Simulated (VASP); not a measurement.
# Te (P3_121) in VASP: further runs

The runs below take Te through single point, relaxation of cell and atoms, with LDA.

All numbers are computed with VASP 6.6.1; they aren't measurements. Logs are shortened: lines on timing, memory, paths and dates and some standing lists are left out, and cuts for length are marked.

## (1) The cell of the first run

It takes space group P3_121 (No. 152, trigonal). Conventional cell: a = 4.277 Å, b = 4.277 Å, c = 5.930 Å, α = 90.00°, β = 90.00°, γ = 120.00°. Te (site symmetry 2) has 6 Te at 2.90 to 3.32 Å within 3.8 Å.

## (2) Single point, LDA

INCAR

```
SYSTEM = Te
PREC     = Accurate       ! precision mode
ENCUT    = 520            ! plane-wave cutoff, eV
EDIFF    = 1E-7           ! SCF threshold, eV
ISMEAR   = 0              ! smearing method
SIGMA    = 0.01           ! smearing width, eV
LREAL    = .False.        ! projectors in reciprocal space
LASPH    = .True.         ! aspherical terms in the spheres
NELM     = 80             ! most SCF steps
ALGO     = Normal         ! electronic algorithm
ISIF     = 2              ! what is computed and relaxed
LWAVE    = .False.        ! write WAVECAR
LCHARG   = .False.        ! write CHGCAR
NBANDS   = 16             ! bands
```

KPOINTS

```
Automatic mesh
0
Gamma
  9 9 6
  0 0 0
```

POSCAR

```
Te
1.0
    4.2773802731      0.0000000000      0.0000000000
   -2.1386901366      3.7043199782      0.0000000000
    0.0000000000      0.0000000000      5.9295325982
Te
3
Direct
    0.2861783809      0.0000000000      0.3333333333
    0.0000000000      0.2861783809      0.6666666667
    0.7138216191      0.7138216191      0.0000000000
```

Potentials or basis: VASP PAW LDA potentials, release 64 (Te).

Run with:

```
$ cat potpaw_LDA.64/Te/POTCAR > POTCAR
$ mpirun -np 1 vasp_std > vasp.out
```

OUTCAR:

```text
SYSTEM = Te
   PREC = Accurate
   ENCUT = 520
   EDIFF = 1E-7
   ISMEAR = 0
   LREAL = .False.
   LASPH = .True.
   NELM = 80
   ISIF = 2

 ion  position               nearest neighbor table
   1  0.286  0.000  0.333-   3 2.90   2 2.90   3 3.32   3 3.32   2 3.32   2 3.32
   2  0.000  0.286  0.667-   3 2.90   1 2.90   3 3.32   3 3.32   1 3.32   1 3.32
   3  0.714  0.714  0.000-   1 2.90   2 2.90   2 3.32   1 3.32   2 3.32   1 3.32

  LATTYP: Found a hexagonal cell.
 ALAT       =     4.2773802731
 C/A-ratio  =     1.3862533185

  Lattice vectors:

 A1 = (   4.2773802731,   0.0000000000,   0.0000000000)
 A2 = (  -2.1386901366,   3.7043199782,   0.0000000000)
 A3 = (   0.0000000000,   0.0000000000,   5.9295325982)

Analysis of symmetry for initial positions (statically):
=====================================================================
 Subroutine PRICEL returns:
 Original cell was already a primitive cell.

 Routine SETGRP: Setting up the symmetry group for a
 hexagonal supercell.

 Subroutine GETGRP returns: Found  6 space group operations
 (whereof  2 operations were pure point group operations)
 out of a pool of 24 trial point group operations.

The static configuration has the point symmetry C_2 .
 The point group associated with its full space group is D_3 .

Analysis of symmetry for dynamics (positions and initial velocities):
=====================================================================
 Subroutine PRICEL returns:
 Original cell was already a primitive cell.

 Routine SETGRP: Setting up the symmetry group for a
 hexagonal supercell.

 Subroutine GETGRP returns: Found  6 space group operations
 (whereof  2 operations were pure point group operations)
 out of a pool of 24 trial point group operations.

The dynamic configuration has the point symmetry C_2 .
 The point group associated with its full space group is D_3 .

 Subroutine INISYM returns: Found  6 space group operations
 (whereof  2 operations are pure point group operations),
 and found     1 'primitive' translations

----------------------------------------------------------------------------------------

                                     Primitive cell

  volume of cell :      93.9522

  direct lattice vectors                    reciprocal lattice vectors
     4.277380273  0.000000000  0.000000000     0.233787958  0.134977541  0.000000000
    -2.138690137  3.704319978  0.000000000     0.000000000  0.269955081  0.000000000
     0.000000000  0.000000000  5.929532598     0.000000000  0.000000000  0.168647357

  length of vectors
     4.277380273  4.277380273  5.929532598     0.269955081  0.269955081  0.168647357

  position of ions in fractional coordinates (direct lattice)
     0.286178381  0.000000000  0.333333333
     1.000000000  0.286178381  0.666666667
     0.713821619  0.713821619  0.000000000

  ion indices of the primitive-cell ions
   primitive index   ion index
                 1           1
                 2           2
                 3           3

----------------------------------------------------------------------------------------

 KPOINTS: Automatic mesh

Automatic generation of k-mesh.
 Grid dimensions read from file:
 generate k-points for:    9    9    6

 Generating k-lattice:

  Cartesian coordinates                     Fractional coordinates (reciprocal lattice)
     0.025976440  0.014997505  0.000000000     0.111111111 -0.000000000  0.000000000
     0.000000000  0.029995009  0.000000000     0.000000000  0.111111111  0.000000000
     0.000000000  0.000000000  0.028107893     0.000000000  0.000000000  0.166666667

  Length of vectors
     0.029995009  0.029995009  0.028107893

  Shift w.r.t. Gamma in fractional coordinates (k-lattice)
     0.000000000  0.000000000  0.000000000

 Subroutine IBZKPT returns following result:
 ===========================================

 Found     62 irreducible k-points:

 Following reciprocal coordinates:
            Coordinates               Weight
  0.000000  0.000000  0.000000      1.000000
  0.111111 -0.000000  0.000000      6.000000
  0.222222 -0.000000  0.000000      6.000000
  0.333333 -0.000000  0.000000      6.000000
  0.444444 -0.000000  0.000000      6.000000
  0.111111  0.111111  0.000000      6.000000
[... 16 lines left out ...]
  0.222222  0.111111  0.166667     12.000000
 -0.111111  0.333333  0.166667     12.000000
 [... further k-points ...]
   k-points           NKPTS =     62   k-points in BZ     NKDIM =     62   number of bands    NBANDS=     16
   number of dos      NEDOS =    301   number of ions     NIONS =      3
   total plane-waves  NPLWV =  49152
   dimension x,y,z NGX =    32 NGY =   32 NGZ =   48
   dimension x,y,z NGXF=    64 NGYF=   64 NGZF=   96
   ions per type =               3
   NGX,Y,Z   is equivalent  to a cutoff of  12.44, 12.44, 13.46 a.u.
   NGXF,Y,Z  is equivalent  to a cutoff of  24.87, 24.87, 26.92 a.u.
 SYSTEM =  Te
   PREC   = accura    normal or accurate (medium, high low for compatibility)
   ISTART =      0    job   : 0-new  1-cont  2-samecut
   ICHARG =      2    charge: 1-file 2-atom 10-const
   ISPIN  =      1    spin polarized calculation?
   LNONCOLLINEAR =      F non collinear calculations
   LSORBIT =      F    spin-orbit coupling
   LASPH  =      T    aspherical Exc in radial PAW
   ENCUT  =  520.0 eV  38.22 Ry    6.18 a.u.   7.95  7.95 11.03*2*pi/ulx,y,z
   NELM   =     80;   NELMIN=  2; NELMDL= -5     # of ELM steps
   EDIFF  = 0.1E-06   stopping-criterion for ELM
   LREAL  =      F    real-space projection
   EDIFFG = 0.1E-05   stopping-criterion for IOM
   NSW    =      0    number of steps for IOM
   IBRION =     -1    ionic relax: 0-MD 1-quasi-New 2-CG
   NFREE  =      0    steps in history (QN), initial steepest desc. (CG)
   ISIF   =      2    stress and relaxation
   ISYM   =      2    0-nonsym 1-usesym 2-fastsym
   POTIM  = 0.5000    time-step for ionic-motion
   TEBEG  =    0.0;   TEEND  =   0.0 temperature during run
   PSTRESS=    0.0 pullay stress
   NELECT =      18.0000    total number of electrons
   NUPDOWN=      -1.0000    fix difference up-down
   EMIN   =  10.00;   EMAX   =-10.00  energy-range for DOS
   EFERMI =   0.00;   METHOD = LEGACY
   ISMEAR =     0;   SIGMA  =   0.01  broadening in eV -4-tet -1-fermi 0-gaus
   EFERMI_NEDOS =   21; number of points for ismear=-14 and -15
   IALGO  =     38    algorithm
   IMIX   =      4    mixing-type and parameters
     AMIX     =   0.40;   BMIX     =  1.00
     AMIX_MAG =   1.60;   BMIX_MAG =  1.00
  volume/ion in A,a.u.               =      31.32       211.34
  Fermi-wavevector in a.u.,A,eV,Ry     =   0.943764  1.783455 12.118579  0.890690
  Thomas-Fermi vector in A             =   2.071503
   LORBIT       =      0    0 simple, 1 ext, 2 COOP (PROOUT), +10 PAW based schemes
   GGA     = CA    functional components
   LHFCALC =     F    Hartree Fock is set to
   AEXX    =    0.0000 exact exchange contribution
   IVDW    =     0    specifies the selected vdW correction
   LEPSILON=     F    determine dielectric tensor
   LRPA    =     F    only Hartree local field effects (RPA)
 non-spin polarized calculation
 Gauss-broadening in eV      SIGMA  =   0.01
  energy-cutoff  :      520.00
  volume of cell :       93.95
 maximum number of plane-waves:      2562
   NGX = 15   NGY = 15   NGZ = 23

 number of electron      17.9999999 magnetization

 Free energy of the ion-electron system (eV)
  ---------------------------------------------------
  ext. energy  EPLUGINS =         0.00000000
  ---------------------------------------------------
  free energy    TOTEN  =       -11.41127136 eV

  energy without entropy =      -11.41122493  energy(sigma->0) =      -11.41124814

 E-fermi :   6.8844     XC(G=0):  -9.6675

 val. band max:        6.8843589675   @ k =   0.3333   0.3333   0.5000
 cond. band min:       7.0749220517   @ k =   0.0000   0.0000   0.5000
 fundamental gap:      0.1905630842
 Fermi energy:         6.8843589749

 k-point     1 :       0.0000    0.0000    0.0000
  band No.  band energies     occupation
      1      -7.2240      2.00000
      2      -3.7602      2.00000
      3      -3.7602      2.00000
      4       3.8939      2.00000
      5       4.2648      2.00000
      6       4.2648      2.00000
[... 8 lines left out ...]
     15      12.9406      0.00000
     16      12.9406      0.00000

 k-point     2 :       0.1111   -0.0000    0.0000
  band No.  band energies     occupation
      1      -7.1212      2.00000
      2      -3.7668      2.00000
      3      -3.7239      2.00000
      4       3.0342      2.00000
      5       3.6474      2.00000
      6       3.8907      2.00000
[... 8 lines left out ...]
     15      12.8376      0.00000
     16      13.1384      0.00000

 k-point     3 :       0.2222   -0.0000    0.0000
  band No.  band energies     occupation
      1      -6.8217      2.00000
      2      -3.8545      2.00000
      3      -3.6212      2.00000
      4       2.0324      2.00000
      5       2.8843      2.00000
      6       3.3827      2.00000
[... 8 lines left out ...]
     15      13.0867      0.00000
     16      13.8867      0.00000

 k-point     4 :       0.3333   -0.0000    0.0000
  band No.  band energies     occupation
      1      -6.3621      2.00000
      2      -4.1488      2.00000
      3      -3.4867      2.00000
      4       1.5821      2.00000
      5       2.2871      2.00000
      6       2.9819      2.00000
[... 8 lines left out ...]
     15      13.9757      0.00000
     16      14.8175      0.00000
[... 324 lines left out ...]
 k-point    22 :       0.1111    0.1111    0.1667
  band No.  band energies     occupation
      1      -6.8203      2.00000
      2      -4.6036      2.00000
      3      -2.8871      2.00000
      4       2.4779      2.00000
      5       2.7628      2.00000
      6       3.8931      2.00000
[... 8 lines left out ...]
     15      12.9106      0.00000
     16      13.3668      0.00000

 k-point    23 :       0.2222    0.1111    0.1667
  band No.  band energies     occupation
      1      -6.4511      2.00000
      2      -4.4184      2.00000
      3      -3.2618      2.00000
      4       2.0315      2.00000
      5       2.4331      2.00000
      6       3.6038      2.00000
[... 8 lines left out ...]
     15      13.3269      0.00000
     16      13.9919      0.00000

 k-point    24 :      -0.1111    0.3333    0.1667
  band No.  band energies     occupation
      1      -6.4385      2.00000
      2      -4.5437      2.00000
      3      -3.0547      2.00000
      4       1.6005      2.00000
      5       2.2624      2.00000
      6       3.3103      2.00000
[... 8 lines left out ...]
     15      13.9159      0.00000
     16      14.8287      0.00000

 [... further k-points ...]

------------------------ aborting loop because EDIFF is reached ----------------------------------------

  FORCE on cell =-STRESS in cart. coord.  units (eV):
  Direction    XX          YY          ZZ          XY          YZ          ZX
  --------------------------------------------------------------------------------------
  -------------------------------------------------------------------------------------
  Total        0.0470941      0.0470941      0.1134557     -0.0000000      0.0000000      0.0000000
  in kB        0.8031012      0.8031012      1.9347729     -0.0000000      0.0000000      0.0000000
  external PRESSURE =       1.1803251 kB  Pullay stress =       0.0000000 kB

 VOLUME and BASIS-vectors are now :
 -----------------------------------------------------------------------------
  energy-cutoff  :      520.00
  volume of cell :       93.95
      direct lattice vectors                 reciprocal lattice vectors
     4.277380273  0.000000000  0.000000000     0.233787958  0.134977541  0.000000000
    -2.138690137  3.704319978  0.000000000     0.000000000  0.269955081  0.000000000
     0.000000000  0.000000000  5.929532598     0.000000000  0.000000000  0.168647357

 POSITION                                       TOTAL-FORCE (eV/Angst)
 -----------------------------------------------------------------------------------
      1.22409      0.00000      1.97651         0.022878      0.000000     -0.000000
     -0.61205      1.06010      3.95302        -0.011439      0.019813     -0.000000
      1.52664      2.64422      0.00000        -0.011439     -0.019813      0.000000
 -----------------------------------------------------------------------------------
    total drift:                               -0.000000     -0.000000      0.000000

  FREE ENERGIE OF THE ION-ELECTRON SYSTEM (eV)
  ---------------------------------------------------
  free  energy   TOTEN  =       -11.4112713620 eV

  energy  without entropy=      -11.4112249259  energy(sigma->0) =      -11.41124814
```

It took 68 s on 1 thread of Intel Xeon 8481C, shared host; peak memory 0.22 GiB.

Results:

```yaml
Free_energy: -11.4113 eV
Pressure: 0.1 GPa
Largest_force: 0.023 eV/Å
Band_gap_on_the_k_mesh: zero (filled and empty bands touch)
```

Forces on the atoms (eV/Å):
```
Te   0.023  0.000  0.000
Te  -0.011  0.020  0.000
Te  -0.011 -0.020  0.000
```

Caveat: spin-orbit coupling is left out, which moves the levels of the heavy elements.

## (3) Relaxation of cell and atoms, LDA

This run uses another cell than the first one, of 33.93 Å³/atom.

INCAR

```
PREC = Accurate ; ENCUT = 600
EDIFF = 1E-7 ; ISMEAR = 0
SIGMA = 0.01 ; LREAL = False
LASPH = True ; NELM = 100
ALGO = Normal ; ISIF = 3
LWAVE = False ; LCHARG = False
IBRION = 2 ; NSW = 100
EDIFFG = -0.005
```

KPOINTS

```
regular mesh
0
Gamma
  9 9 6
```

POSCAR

```
Te
1.0
    4.4540000000      0.0000000000      0.0000000000
   -2.2270000000      3.8572771485      0.0000000000
    0.0000000000      0.0000000000      5.9240000000
Te
3
Direct
    0.2690000000      0.0000000000      0.3333333333
    0.0000000000      0.2690000000      0.6666666667
    0.7310000000      0.7310000000      0.0000000000
```

Potentials or basis: VASP PAW LDA potentials, release 64 (Te).

Run with:

```
$ cat potpaw_LDA.64/Te/POTCAR > POTCAR
$ mpirun -np 1 vasp_std > vasp.out
```

Run time: 8.3 min. Hardware: 1 thread of Intel Xeon 8481C, shared host; peak memory 0.26 GiB.

The run converged. Its results:

| Quantity | Value |
| --- | --- |
| Free energy | -11.4118 eV |
| Relaxed volume | 31.34 Å³/atom |
| Relaxed cell | a = 4.276 Å, b = 4.276 Å, c = 5.937 Å, α = 90.00°, β = 90.00°, γ = 120.00° |
| Space group after relaxing (to 0.1 Å) | P3_121 (No. 152) |
| Energy gained by relaxing | 21.1 meV/atom |
| Ionic steps | 10 |
| Pressure after relaxing | 0.0 GPa |
| Largest force after relaxing | 0.004 eV/Å |
| Band gap on the k mesh | zero (filled and empty bands touch) |

Forces on the atoms (eV/Å):
```
Te   0.004  0.000  0.000
Te  -0.002  0.003  0.000
Te  -0.002 -0.003  0.000
```

Step by step:
```csv
step,energy change (eV),largest force (eV/Å),pressure (GPa),volume (Å³)
1,0.0000,0.0863,-1.84,101.78
2,-0.0197,0.3707,1.05,96.13
3,-0.0243,0.2830,0.11,97.77
4,-0.0376,0.2318,0.12,96.87
5,-0.0600,0.0995,0.38,94.15
6,-0.0614,0.0589,0.55,93.19
7,-0.0573,0.0604,-1.02,95.47
8,-0.0629,0.0157,-0.02,93.97
9,-0.0631,0.0103,-0.01,93.99
10,-0.0632,0.0038,-0.01,94.02
```

Final structure:
```
Te
1.0
     4.27598    0.00000    0.00000
    -2.13799    3.70311    0.00000
     0.00000    0.00000    5.93746
Te
3
Direct
  0.28698 0.00000 0.33333
  0.00000 0.28698 0.66667
  0.71302 0.71302 0.00000
```

Levels at points of the mesh, in eV from the Fermi level:
```tsv
k point	band 5	band 6	band 7	band 8	band 9	band 10	band 11	band 12	band 13
(0.00, 0.00, 0.00)	-2.60	-2.60	-1.83	-1.83	-1.22	0.98	0.98	1.68	4.76
(0.00, 0.00, 0.50)	-2.70	-2.70	-1.28	-0.84	-0.84	0.18	0.27	0.27	3.56
```

Caveat: spin-orbit coupling is left out, which moves the levels of the heavy elements. Zero-point motion and thermal expansion aren't in these numbers.

The gap in the log of VASP goes by the Fermi energy; the results here count the filled bands.